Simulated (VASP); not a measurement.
# HgTe (F-43m) in VASP: single point with PBEsol

Aim: the single point of HgTe with PBEsol.

Everything below comes from runs of VASP 6.6.1. Logs are shortened: lines on timing, memory, paths and dates and some standing lists are left out, and cuts for length are marked.

## (1) The cell of the first run

Symmetry: F-43m, No. 216, cubic system. Conventional cell: a = 6.510 Å, b = 6.510 Å, c = 6.510 Å, α = 90.00°, β = 90.00°, γ = 90.00°. Within 3.7 Å of Hg (site symmetry -43m) lie 4 Te at 2.82 Å. Within 3.7 Å of Te (site symmetry -43m) lie 4 Hg at 2.82 Å.

## (2) Single point, PBEsol

INCAR reads:

```
PREC = Accurate
ENCUT = 400
EDIFF = 1E-6
ISMEAR = -1
SIGMA = 0.05
LREAL = F
LASPH = T
NELM = 120
ALGO = Normal
ISIF = 2
LWAVE = F
LCHARG = T
GGA = PS
LELF = T
LVHAR = T
NBANDS = 26
GGA_COMPAT = F
```

KPOINTS reads:

```
Automatic mesh
0
Gamma
  6 6 4
```

POSCAR reads:

```
HgTe
1.0
    3.2551030000      3.2551030000      0.0000000000
   -3.2551030000      3.2551030000      0.0000000000
    0.0000000000      0.0000000000      6.5102060000
Hg Te
2 2
Direct
    0.0000000000      0.0000000000      0.0000000000
    0.5000000000      0.5000000000      0.5000000000
    0.5000000000      0.0000000000      0.2500000000
    0.0000000000      0.5000000000      0.7500000000
```

Potentials or basis: VASP PAW PBE potentials, release 64 (Hg, Te).

On the command line:

```sh
> cat potpaw_PBE.64/Hg/POTCAR potpaw_PBE.64/Te/POTCAR > POTCAR
> mpirun -np 1 vasp_std > vasp.out
```

OUTCAR:

```text
PREC = Accurate
   ENCUT = 400
   EDIFF = 1E-6
   ISMEAR = -1
   LREAL = F
   LASPH = T
   NELM = 120
   ISIF = 2
   GGA = PS

 ion  position               nearest neighbor table
   1  0.000  0.000  0.000-   3 2.82   4 2.82   4 2.82   3 2.82
   2  0.500  0.500  0.500-   3 2.82   4 2.82   3 2.82   4 2.82
   3  0.500  0.000  0.250-   1 2.82   2 2.82   2 2.82   1 2.82
   4  0.000  0.500  0.750-   1 2.82   2 2.82   1 2.82   2 2.82

  LATTYP: Found a simple tetragonal cell.
 ALAT       =     4.6034108095
 C/A-ratio  =     1.4142135624

  Lattice vectors:

 A1 = (   3.2551030000,   3.2551030000,   0.0000000000)
 A2 = (  -3.2551030000,   3.2551030000,   0.0000000000)
 A3 = (   0.0000000000,   0.0000000000,   6.5102060000)

Analysis of symmetry for initial positions (statically):
=====================================================================
 Subroutine PRICEL returns following result:

  LATTYP: Found a face centered cubic cell.
 ALAT       =     6.5102060000

  Lattice vectors:

 A1 = (   0.0000000000,  -3.2551030000,  -3.2551030000)
 A2 = (   3.2551030000,   0.0000000000,  -3.2551030000)
 A3 = (   3.2551030000,  -3.2551030000,  -0.0000000000)

   2 primitive cells build up your supercell.

 Routine SETGRP: Setting up the symmetry group for a
 simple tetragonal supercell.

 Subroutine GETGRP returns: Found  8 space group operations
 (whereof  8 operations were pure point group operations)
 out of a pool of 16 trial point group operations.

The static configuration has the point symmetry D_2d.

Analysis of symmetry for dynamics (positions and initial velocities):
=====================================================================
 Subroutine PRICEL returns following result:

  LATTYP: Found a face centered cubic cell.
 ALAT       =     6.5102060000

  Lattice vectors:

 A1 = (   0.0000000000,  -3.2551030000,  -3.2551030000)
 A2 = (   3.2551030000,   0.0000000000,  -3.2551030000)
 A3 = (   3.2551030000,  -3.2551030000,  -0.0000000000)

   2 primitive cells build up your supercell.

 Routine SETGRP: Setting up the symmetry group for a
 simple tetragonal supercell.

 Subroutine GETGRP returns: Found  8 space group operations
 (whereof  8 operations were pure point group operations)
 out of a pool of 16 trial point group operations.

The dynamic configuration has the point symmetry D_2d.

 Subroutine INISYM returns: Found  8 space group operations
 (whereof  8 operations are pure point group operations),
 and found     2 'primitive' translations

----------------------------------------------------------------------------------------

                                     Primitive cell

  volume of cell :      68.9802

  direct lattice vectors                    reciprocal lattice vectors
     0.000000000 -3.255103000 -3.255103000    -0.153604970 -0.153604970 -0.153604970
     3.255103000  0.000000000 -3.255103000     0.153604970  0.153604970 -0.153604970
     3.255103000 -3.255103000 -0.000000000     0.153604970 -0.153604970  0.153604970

  length of vectors
     4.603410810  4.603410810  4.603410810     0.266051613  0.266051613  0.266051613

  position of ions in fractional coordinates (direct lattice)
     0.000000000  0.000000000  0.000000000
     0.250000000  0.250000000  0.250000000

  ion indices of the primitive-cell ions
   primitive index   ion index
                 1           1
                 2           3

----------------------------------------------------------------------------------------

 KPOINTS: Automatic mesh

Automatic generation of k-mesh.
 Grid dimensions read from file:
 generate k-points for:    6    6    4

 Generating k-lattice:

  Cartesian coordinates                     Fractional coordinates (reciprocal lattice)
     0.025600828  0.025600828  0.000000000     0.166666667  0.000000000  0.000000000
    -0.025600828  0.025600828  0.000000000     0.000000000  0.166666667  0.000000000
     0.000000000  0.000000000  0.038401243     0.000000000  0.000000000  0.250000000

  Length of vectors
     0.036205039  0.036205039  0.038401243

  Shift w.r.t. Gamma in fractional coordinates (k-lattice)
     0.000000000  0.000000000  0.000000000

 Subroutine IBZKPT returns following result:
 ===========================================

 Found     30 irreducible k-points:

 Following reciprocal coordinates:
            Coordinates               Weight
  0.000000  0.000000  0.000000      1.000000
  0.166667  0.000000  0.000000      4.000000
  0.333333  0.000000  0.000000      4.000000
  0.500000  0.000000  0.000000      2.000000
  0.166667  0.166667  0.000000      4.000000
  0.333333  0.166667  0.000000      8.000000
[... 16 lines left out ...]
  0.333333  0.000000  0.500000      4.000000
  0.500000  0.000000  0.500000      2.000000
 [... further k-points ...]
   k-points           NKPTS =     30   k-points in BZ     NKDIM =     30   number of bands    NBANDS=     26
   number of dos      NEDOS =    301   number of ions     NIONS =      4
   total plane-waves  NPLWV =  37800
   dimension x,y,z NGX =    30 NGY =   30 NGZ =   42
   dimension x,y,z NGXF=    60 NGYF=   60 NGZF=   84
   ions per type =               2   2
   NGX,Y,Z   is equivalent  to a cutoff of  10.83, 10.83, 10.73 a.u.
   NGXF,Y,Z  is equivalent  to a cutoff of  21.67, 21.67, 21.45 a.u.
 SYSTEM =  unknown system
   PREC   = accura    normal or accurate (medium, high low for compatibility)
   ISTART =      0    job   : 0-new  1-cont  2-samecut
   ICHARG =      2    charge: 1-file 2-atom 10-const
   ISPIN  =      1    spin polarized calculation?
   LNONCOLLINEAR =      F non collinear calculations
   LSORBIT =      F    spin-orbit coupling
   LASPH  =      T    aspherical Exc in radial PAW
   ENCUT  =  400.0 eV  29.40 Ry    5.42 a.u.   7.51  7.51 10.62*2*pi/ulx,y,z
   NELM   =    120;   NELMIN=  2; NELMDL= -5     # of ELM steps
   EDIFF  = 0.1E-05   stopping-criterion for ELM
   LREAL  =      F    real-space projection
   EDIFFG = 0.1E-04   stopping-criterion for IOM
   NSW    =      0    number of steps for IOM
   IBRION =     -1    ionic relax: 0-MD 1-quasi-New 2-CG
   NFREE  =      0    steps in history (QN), initial steepest desc. (CG)
   ISIF   =      2    stress and relaxation
   ISYM   =      2    0-nonsym 1-usesym 2-fastsym
   POTIM  = 0.5000    time-step for ionic-motion
   TEBEG  =    0.0;   TEEND  =   0.0 temperature during run
   PSTRESS=    0.0 pullay stress
   NELECT =      36.0000    total number of electrons
   NUPDOWN=      -1.0000    fix difference up-down
   EMIN   =  10.00;   EMAX   =-10.00  energy-range for DOS
   EFERMI =   0.00;   METHOD = LEGACY
   ISMEAR =    -1;   SIGMA  =   0.05  broadening in eV -4-tet -1-fermi 0-gaus
   EFERMI_NEDOS =   21; number of points for ismear=-14 and -15
   IALGO  =     38    algorithm
   IMIX   =      4    mixing-type and parameters
     AMIX     =   0.40;   BMIX     =  1.00
     AMIX_MAG =   1.60;   BMIX_MAG =  1.00
  volume/ion in A,a.u.               =      34.49       232.75
  Fermi-wavevector in a.u.,A,eV,Ry     =   1.046143  1.976923 14.890414  1.094415
  Thomas-Fermi vector in A             =   2.180968
   LORBIT       =      0    0 simple, 1 ext, 2 COOP (PROOUT), +10 PAW based schemes
   GGA     = PS    functional components
   LHFCALC =     F    Hartree Fock is set to
   AEXX    =    0.0000 exact exchange contribution
   IVDW    =     0    specifies the selected vdW correction
   LEPSILON=     F    determine dielectric tensor
   LRPA    =     F    only Hartree local field effects (RPA)
 non-spin polarized calculation
  energy-cutoff  :      400.00
  volume of cell :      137.96
 maximum number of plane-waves:      2566
   NGX = 15   NGY = 15   NGZ = 21

 number of electron      35.9999990 magnetization

 Free energy of the ion-electron system (eV)
  ---------------------------------------------------
  ext. energy  EPLUGINS =         0.00000000
  ---------------------------------------------------
  free energy    TOTEN  =        -8.74762793 eV

  energy without entropy =       -8.74587404  energy(sigma->0) =       -8.74675099

 E-fermi :   2.7793     XC(G=0):  -8.8394

 val. band max:        2.7306306461   @ k =   0.0000   0.0000   0.0000
 cond. band min:       3.3655678186   @ k =   0.5000   0.0000   0.5000
 fundamental gap:      0.6349371725
 Fermi energy:         2.7793126758

 k-point     1 :       0.0000    0.0000    0.0000
  band No.  band energies     occupation
      1      -9.1415      2.00000
      2      -8.3966      2.00000
      3      -4.4932      2.00000
      4      -4.4928      2.00000
      5      -4.4928      2.00000
      6      -4.3194      2.00000
[... 18 lines left out ...]
     25       9.0466      0.00000
     26      10.7521      0.00000

 k-point     2 :       0.1667    0.0000    0.0000
  band No.  band energies     occupation
      1      -9.0536      2.00000
      2      -8.4006      2.00000
      3      -4.4726      2.00000
      4      -4.4670      2.00000
      5      -4.4574      2.00000
      6      -4.3058      2.00000
[... 18 lines left out ...]
     25       9.9313      0.00000
     26      10.1588      0.00000

 k-point     3 :       0.3333    0.0000    0.0000
  band No.  band energies     occupation
      1      -8.8337      2.00000
      2      -8.4473      2.00000
      3      -4.4178      2.00000
      4      -4.3972      2.00000
      5      -4.3282      2.00000
      6      -4.3196      2.00000
[... 18 lines left out ...]
     25       9.2517      0.00000
     26       9.4760      0.00000

 k-point     4 :       0.5000    0.0000    0.0000
  band No.  band energies     occupation
      1      -8.5956      2.00000
      2      -8.5956      2.00000
      3      -4.3453      2.00000
      4      -4.3453      2.00000
      5      -4.3413      2.00000
      6      -4.3413      2.00000
[... 18 lines left out ...]
     25       8.2653      0.00000
     26       8.2653      0.00000
[... 496 lines left out ...]
      1      -8.7408      2.00000
      2      -8.7408      2.00000
      3      -4.4039      2.00000
      4      -4.4039      2.00000
      5      -4.3525      2.00000
      6      -4.3525      2.00000
[... 18 lines left out ...]
     25       8.5536      0.00000
     26       8.5536      0.00000

 k-point    23 :       0.3333    0.0000    0.5000
  band No.  band energies     occupation
      1      -8.6412      2.00000
      2      -8.6412      2.00000
      3      -4.3836      2.00000
      4      -4.3836      2.00000
      5      -4.3669      2.00000
      6      -4.3669      2.00000
[... 18 lines left out ...]
     25       8.8747      0.00000
     26       8.8747      0.00000

 k-point    24 :       0.5000    0.0000    0.5000
  band No.  band energies     occupation
      1      -8.5898      2.00000
      2      -8.5898      2.00000
      3      -4.3747      2.00000
      4      -4.3747      2.00000
      5      -4.3744      2.00000
      6      -4.3744      2.00000
[... 18 lines left out ...]
     25       9.4588      0.00000
     26       9.4588      0.00000

 [... further k-points ...]
[... 5 lines left out ...]
  --------------------------------------------------------------------------------------
  -------------------------------------------------------------------------------------
  Total        0.1139179      0.1139179      0.0608946      0.0000000      0.0000000      0.0000000
  in kB        1.3229655      1.3229655      0.7071880      0.0000000      0.0000000      0.0000000
  external PRESSURE =       1.1177063 kB  Pullay stress =       0.0000000 kB

 VOLUME and BASIS-vectors are now :
 -----------------------------------------------------------------------------
  energy-cutoff  :      400.00
  volume of cell :      137.96
      direct lattice vectors                 reciprocal lattice vectors
     3.255103000  3.255103000  0.000000000     0.153604970  0.153604970  0.000000000
    -3.255103000  3.255103000  0.000000000    -0.153604970  0.153604970  0.000000000
     0.000000000  0.000000000  6.510206000     0.000000000  0.000000000  0.153604970

 POSITION                                       TOTAL-FORCE (eV/Angst)
 -----------------------------------------------------------------------------------
      0.00000      0.00000      0.00000         0.000000      0.000000     -0.000000
      0.00000      3.25510      3.25510         0.000000      0.000000     -0.000000
      1.62755      1.62755      1.62755        -0.000000     -0.000000     -0.000000
     -1.62755      1.62755      4.88265        -0.000000     -0.000000      0.000000
 -----------------------------------------------------------------------------------
    total drift:                               -0.000000      0.000000      0.000000

  FREE ENERGIE OF THE ION-ELECTRON SYSTEM (eV)
  ---------------------------------------------------
  free  energy   TOTEN  =        -8.7476279346 eV

  energy  without entropy=       -8.7458740420  energy(sigma->0) =       -8.74675099
```

It took 61 s on 1 thread of Intel Xeon (Emerald Rapids), shared host; peak memory 0.22 GiB.

What came out:

```yaml
Free_energy: -8.7476 eV
Pressure: 0.1 GPa
Band_gap_on_the_k_mesh: zero (filled and empty bands touch)
```

Caveat: semilocal functionals underestimate gaps, and a narrow one can read as zero; the PAW data sets were made with another functional, which shifts forces and pressure a little; spin-orbit coupling is left out, which moves the levels of the heavy elements.

The gap in the log of VASP goes by the Fermi energy; the results here count the filled bands.